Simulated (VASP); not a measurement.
Here is a VASP 6.6.1 calculation.

The input INCAR:

```
SYSTEM = As
ALGO = Normal
EDIFF = 1E-8
ENCUT = 600
GGA = PE
IBRION = 6
ISIF = 3
ISMEAR = -1
LASPH = .TRUE.
LCHARG = .FALSE.
LREAL = .FALSE.
LWAVE = .FALSE.
NELM = 60
NFREE = 2
NSW = 1
POTIM = 0.015
PREC = Accurate
SIGMA = 0.05
```

KPOINTS

```
k-points
0
G
  7 7 7
  0 0 0
```

The input POSCAR:

```
As
1.0
    2.7036817444      0.0000000000      0.0000000000
    0.0000000000      2.7036817444      0.0000000000
    0.0000000000      0.0000000000      2.7036817444
As
1
Direct
    0.5000000000      0.5000000000      0.5000000000
```

Potentials or basis: VASP PAW PBE potentials, release 64 (As).

Run with:

```bash
$ cat potpaw_PBE.64/As/POTCAR > POTCAR
$ mpirun -np 1 vasp_std > vasp.out
```

Q: Estimate the elastic constants C11, C12, C44.

A: 312, -13, 11 GPa.

Q: Predict the Voigt bulk modulus.

A: 96 GPa.

Clamped-ion elastic tensor (GPa):
```
312 -13 -13   0   0   0
-13 312 -13   0   0   0
-13 -13 312   0   0   0
  0   0   0  11   0   0
  0   0   0   0  11   0
  0   0   0   0   0  11
```

Pressure term: the cell is under a pressure of 2.8 GPa, the mean of the first three numbers on OUTCAR's first "in kB" line. By the convention of its IBRION = 6 tables, VASP leaves the pressure out of the nine constants of the upper-left block (C11, C12, …, C33). The slopes of stress against strain, which give the moduli and decide stability, include it. So 2.8 GPa was added to those nine, and the others, such as C44, are unchanged. That makes C11 312 GPa in place of 309, and the Voigt bulk modulus 96 GPa in place of 93.

Caveat: the cell is under stress, which shifts elastic constants.

The PBE elastic-constant run behind this took 47 s (wall time) on one MPI rank of Intel Xeon Platinum 8488C (Sapphire Rapids). The host was shared with other jobs.
